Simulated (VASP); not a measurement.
# Zn27Se27F (a cell with a defect) in VASP: single point with PBE

Aim: the single point of Zn27Se27F (a cell with a defect) with PBE.

Program: VASP 6.6.1. These are calculated values, not measurements. Logs are shortened: lines on timing, memory, paths and dates and some standing lists are left out, and cuts for length are marked.

**1. The cell of the first run**

The cell holds a defect, 55 atoms: a = 12.017 Å, b = 12.017 Å, c = 12.017 Å, α = 60.00°, β = 60.00°, γ = 60.00°.

**2. Single point, PBE**

Contents of INCAR:

```
ALGO = Normal
EDIFF = 1E-6
ENCUT = 520
GGA = PE
ISIF = 2
ISMEAR = -1
LASPH = T
LCHARG = F
LREAL = Auto
LWAVE = F
NBANDS = 280
NELECT = 494.0
NELM = 60
PREC = Accurate
SIGMA = 0.01
```

Contents of KPOINTS:

```
Automatic mesh
0
Gamma
  1 1 1
  0.25 0.25 0.25
```

Contents of POSCAR:

```
Zn27Se27F
1.0
    0.0000000000      8.4973275000      8.4973275000
    8.4973275000      0.0000000000      8.4973275000
    8.4973275000      8.4973275000      0.0000000000
Zn Se F
27 27 1
Direct
    0.0103907964     -0.0156170278     -0.0154888699
    0.0005553511      0.0006744473      0.3277066819
    0.0073583724     -0.0054237641      0.6784865595
    0.0005627063      0.3275762291      0.0008145502
   -0.0008462072      0.3292027405      0.3293346643
   -0.0098734573      0.3569958908      0.6571129570
    0.0073753189      0.6783660510     -0.0053005489
   -0.0098716332      0.6570238113      0.3570744449
   -0.0078689447      0.6658785365      0.6660230525
    0.3296306986     -0.0013072345     -0.0011417708
    0.3293322518      0.0000241252      0.3316233251
    0.3247874111      0.0082706004      0.6631900442
    0.3293383125      0.3314519183      0.0001832929
    0.3325741535      0.3308219555      0.3310162519
    0.3305154474      0.3335993582      0.6662144068
    0.3248801461      0.6629633847      0.0084278263
    0.3305242737      0.6660624767      0.3337567017
    0.3262574027      0.6672064835      0.6673585313
    0.6647877818     -0.0015613733     -0.0014094431
    0.6688156953     -0.0011548337      0.3273972905
    0.6662277640      0.0011903154      0.6657226640
    0.6688351720      0.3272438893     -0.0010202620
    0.6644067797      0.3320870003      0.3322429317
    0.6656292817      0.3314635101      0.6662517127
    0.6662545371      0.6655626725      0.0013359494
    0.6656454632      0.6660866608      0.3316133808
    0.6482583495      0.6731815974      0.6733245835
    0.0804081048      0.0772726484      0.0774021008
    0.0802268713      0.0798321590      0.4181133421
    0.0808434181      0.1172232093      0.7311547072
    0.0802517615      0.4179694733      0.0799633179
    0.0820918695      0.4124120790      0.4125063439
    0.0802740038      0.4191288967      0.7503319720
    0.0809373888      0.7309871839      0.1173104720
    0.0802791819      0.7501888682      0.4192642334
    0.0799124784      0.7415156707      0.7416481829
    0.4144262417      0.0809975254      0.0811749930
    0.4184325601      0.0805542095      0.4118770872
    0.4159411297      0.0832301685      0.7476209432
    0.4184424456      0.4116690218      0.0807496828
    0.4135492012      0.4152181965      0.4153680084
    0.4153442362      0.4156916395      0.7488224974
    0.4159785533      0.7474537141      0.0833856292
    0.4153673611      0.7486699200      0.4158400980
    0.3993545618      0.7557961606      0.7559387937
    0.7559123736      0.0773226641      0.0774736527
    0.7489238822      0.0817238714      0.4143246803
    0.7526530547      0.0815585253      0.7483127489
    0.7489345915      0.4141601580      0.0818719180
    0.7477296832      0.4151103979      0.4152788038
    0.7411361396      0.4230796683      0.7486621529
    0.7526665296      0.7481646435      0.0817035709
    0.7411299023      0.7485251686      0.4232248904
    0.7424608502      0.7506415399      0.7507862913
    0.0634071124      0.8721204402      0.8722581306
```

Potentials or basis: VASP PAW PBE potentials, release 64 (Zn, Se, F).

Launch:

```sh
$ cat potpaw_PBE.64/Zn/POTCAR potpaw_PBE.64/Se/POTCAR potpaw_PBE.64/F/POTCAR > POTCAR
$ mpirun -np 1 vasp_std > vasp.out
```

OUTCAR:

```text
EDIFF = 1E-6
   ENCUT = 520
   GGA = PE
   ISIF = 2
   ISMEAR = -1
   LASPH = T
   LREAL = Auto
   NELECT = 494.0
   NELM = 60
   PREC = Accurate

 ion  position               nearest neighbor table
   1  0.010  0.984  0.985-  55 2.04  46 2.50  28 2.51  30 2.54  34 2.54
   2  0.001  0.001  0.328-  29 2.45  28 2.46  35 2.46  47 2.47
   3  0.007  0.995  0.678-  55 2.28  30 2.48  48 2.50  36 2.51  29 2.56
   4  0.001  0.328  0.001-  31 2.45  28 2.46  33 2.46  49 2.47
   5  0.999  0.329  0.329-  32 2.45  29 2.45  31 2.45  50 2.47
   6  0.990  0.357  0.657-  30 2.36  32 2.42  33 2.42  51 2.45
   7  0.007  0.678  0.995-  55 2.28  34 2.48  52 2.50  36 2.51  31 2.56
   8  0.990  0.657  0.357-  34 2.36  32 2.42  35 2.42  53 2.45
   9  0.992  0.666  0.666-  36 2.35  33 2.42  35 2.42  54 2.45
  10  0.330  0.999  0.999-  28 2.45  37 2.45  39 2.47  43 2.47
  11  0.329  0.000  0.332-  29 2.44  38 2.45  37 2.46  44 2.47
  12  0.325  0.008  0.663-  30 2.41  39 2.46  38 2.47  45 2.48
  13  0.329  0.331  0.000-  31 2.44  40 2.45  37 2.46  42 2.47
[... 39 lines left out ...]
  53  0.741  0.749  0.423-   8 2.45  26 2.45  27 2.46  20 2.46
  54  0.742  0.751  0.751-  27 2.45   9 2.45  21 2.46  25 2.46
  55  0.063  0.872  0.872-   1 2.04   7 2.28   3 2.28

  LATTYP: Found a face centered cubic cell.
 ALAT       =    16.9946550000

  Lattice vectors:

 A1 = (   0.0000000000,   8.4973275000,   8.4973275000)
 A2 = (   8.4973275000,   0.0000000000,   8.4973275000)
 A3 = (   8.4973275000,   8.4973275000,   0.0000000000)

Analysis of symmetry for initial positions (statically):
=====================================================================
 Subroutine PRICEL returns:
 Original cell was already a primitive cell.

 Routine SETGRP: Setting up the symmetry group for a
 face centered cubic supercell.

 Subroutine GETGRP returns: Found  1 space group operations
 (whereof  1 operations were pure point group operations)
 out of a pool of 48 trial point group operations.

The static configuration has the point symmetry C_1 .

Analysis of symmetry for dynamics (positions and initial velocities):
=====================================================================
 Subroutine PRICEL returns:
 Original cell was already a primitive cell.

 Routine SETGRP: Setting up the symmetry group for a
 face centered cubic supercell.

[... 191 lines left out ...]
   EDIFFG = 0.1E-04   stopping-criterion for IOM
   NSW    =      0    number of steps for IOM
   IBRION =     -1    ionic relax: 0-MD 1-quasi-New 2-CG
   NFREE  =      0    steps in history (QN), initial steepest desc. (CG)
   ISIF   =      2    stress and relaxation
   ISYM   =      2    0-nonsym 1-usesym 2-fastsym
   POTIM  = 0.5000    time-step for ionic-motion
   TEBEG  =    0.0;   TEEND  =   0.0 temperature during run
   PSTRESS=    0.0 pullay stress
   NELECT =     494.0000    total number of electrons
   NUPDOWN=      -1.0000    fix difference up-down
   EMIN   =  10.00;   EMAX   =-10.00  energy-range for DOS
   EFERMI =   0.00;   METHOD = LEGACY
   ISMEAR =    -1;   SIGMA  =   0.01  broadening in eV -4-tet -1-fermi 0-gaus
   EFERMI_NEDOS =   21; number of points for ismear=-14 and -15
   IALGO  =     38    algorithm
   IMIX   =      4    mixing-type and parameters
     AMIX     =   0.40;   BMIX     =  1.00
     AMIX_MAG =   1.60;   BMIX_MAG =  1.00
  volume/ion in A,a.u.               =      22.31       150.56
  Fermi-wavevector in a.u.,A,eV,Ry     =   1.208810  2.284320 19.881134  1.461222
  Thomas-Fermi vector in A             =   2.344407
   LORBIT       =      0    0 simple, 1 ext, 2 COOP (PROOUT), +10 PAW based schemes
   GGA     = PE    functional components
   LHFCALC =     F    Hartree Fock is set to
   AEXX    =    0.0000 exact exchange contribution
   IVDW    =     0    specifies the selected vdW correction
   LEPSILON=     F    determine dielectric tensor
   LRPA    =     F    only Hartree local field effects (RPA)
 non-spin polarized calculation
  energy-cutoff  :      520.00
  volume of cell :     1227.09
 maximum number of plane-waves:     33081
 NGX is ok and might be reduce to    90
   NGX = 45   NGY = 45   NGZ = 45

 number of electron     494.0000008 magnetization

 Free energy of the ion-electron system (eV)
  ---------------------------------------------------
  ext. energy  EPLUGINS =         0.00000000
  ---------------------------------------------------
  free energy    TOTEN  =      -159.44895563 eV

  energy without entropy =     -159.44895563  energy(sigma->0) =     -159.44895563

 E-fermi :   2.1449     XC(G=0):  -9.3739

 val. band max:        1.8387501075   @ k =   0.2500   0.2500   0.2500
 cond. band min:       3.5842204265   @ k =   0.2500   0.0000   0.0000
 fundamental gap:      1.7454703190
 Fermi energy:         2.1448700218

 k-point     1 :       0.2500    0.2500    0.2500
  band No.  band energies     occupation
      1     -20.5215      2.00000
      2     -11.5199      2.00000
      3     -11.2062      2.00000
      4     -11.0504      2.00000
      5     -11.0428      2.00000
      6     -11.0412      2.00000
[... 1037 lines left out ...]
    258       5.0932      0.00000
    259       5.1025      0.00000
 [bands above 259 left out]

------------------------ aborting loop because EDIFF is reached ----------------------------------------

  FORCE on cell =-STRESS in cart. coord.  units (eV):
  Direction    XX          YY          ZZ          XY          YZ          ZX
  --------------------------------------------------------------------------------------
  -------------------------------------------------------------------------------------
  Total       34.4740398     34.8879998     34.8861207      2.8050962     -2.3434718      2.8073141
  in kB       45.0117290     45.5522241     45.5497707      3.6625308     -3.0598015      3.6654265
  external PRESSURE =      45.3712413 kB  Pullay stress =       0.0000000 kB

 VOLUME and BASIS-vectors are now :
 -----------------------------------------------------------------------------
  energy-cutoff  :      520.00
  volume of cell :     1227.09
      direct lattice vectors                 reciprocal lattice vectors
     0.000000000  8.497327500  8.497327500    -0.058842030  0.058842030  0.058842030
     8.497327500  0.000000000  8.497327500     0.058842030 -0.058842030  0.058842030
     8.497327500  8.497327500  0.000000000     0.058842030  0.058842030 -0.058842030

 POSITION                                       TOTAL-FORCE (eV/Angst)
 -----------------------------------------------------------------------------------
     16.73034      8.45401      8.45292         0.109524     -0.009263     -0.010464
      2.79036      2.78935      0.01045        -0.022574     -0.017909     -0.021013
     14.21656      5.82785      8.51377        -0.019621      0.055941     -0.046834
      2.79044      0.01170      2.78830        -0.022767     -0.020661     -0.018351
      5.59581     11.28860     11.28748        -0.027494     -0.025268     -0.025679
      8.61722     13.99713     11.44694        -0.018081     -0.006499     -0.035931
[... 47 lines left out ...]
     12.75812     12.68861     12.68738         0.032292      0.003117      0.004058
     14.82256      7.95065      7.94948         0.024732     -0.329840     -0.328732
 -----------------------------------------------------------------------------------
    total drift:                                0.007792      0.003817      0.010884

  FREE ENERGIE OF THE ION-ELECTRON SYSTEM (eV)
  ---------------------------------------------------
  free  energy   TOTEN  =      -159.4489556315 eV

  energy  without entropy=     -159.4489556315  energy(sigma->0) =     -159.44895563
```

Run time: 84 min. Hardware: 1 thread of Intel Xeon Platinum 8259CL at 2.50GHz (Skylake/Cascade Lake), shared host; peak memory 1.9 GiB.

What came out:

| Item | Value |
| --- | --- |
| Free energy | -159.4490 eV |
| Largest force | 0.466 eV/Å |

Forces on the atoms (eV/Å):
```
Zn   0.110 -0.009 -0.010
Zn  -0.023 -0.018 -0.021
Zn  -0.020  0.056 -0.047
Zn  -0.023 -0.021 -0.018
Zn  -0.027 -0.025 -0.026
Zn  -0.018 -0.006 -0.036
Zn  -0.020 -0.047  0.055
Zn  -0.018 -0.036 -0.007
Zn  -0.071 -0.053 -0.052
Zn  -0.028 -0.025 -0.025
Zn  -0.031 -0.024 -0.031
Zn  -0.039 -0.006  0.026
Zn  -0.031 -0.030 -0.024
Zn  -0.018 -0.037 -0.037
Zn  -0.023 -0.024 -0.021
Zn  -0.039  0.025 -0.005
Zn  -0.023 -0.020 -0.024
Zn  -0.059 -0.039 -0.039
Zn  -0.022 -0.024 -0.024
Zn  -0.030 -0.024 -0.021
Zn  -0.030 -0.014 -0.010
Zn  -0.030 -0.021 -0.025
Zn  -0.028 -0.029 -0.029
Zn  -0.033 -0.019 -0.025
Zn  -0.030 -0.010 -0.014
Zn  -0.034 -0.024 -0.019
Zn  -0.006 -0.056 -0.056
Se   0.087  0.073  0.074
Se   0.056  0.078 -0.012
Se  -0.014  0.015  0.042
Se   0.058 -0.012  0.077
Se   0.029  0.035  0.036
Se   0.003  0.050 -0.010
Se  -0.012  0.041  0.014
Se   0.003 -0.010  0.050
Se  -0.091  0.004  0.003
Se   0.027  0.030  0.033
Se   0.039  0.025  0.026
Se   0.022  0.069  0.047
Se   0.038  0.027  0.026
Se   0.035  0.035  0.035
Se   0.012  0.044  0.029
Se   0.022  0.047  0.068
Se   0.011  0.028  0.043
Se   0.064 -0.007 -0.009
Se   0.056  0.032  0.030
Se   0.033  0.037  0.034
Se  -0.002  0.065  0.043
Se   0.033  0.035  0.038
Se   0.019  0.036  0.038
Se   0.032  0.028  0.036
Se  -0.003  0.044  0.065
Se   0.031  0.037  0.030
Se   0.032  0.003  0.004
F    0.025 -0.330 -0.329
```

Caveat: the cell carries a net charge on a neutralising background, which shifts energy and pressure; the cell is charged against a uniform background, so pressure and absolute levels hang on convention.
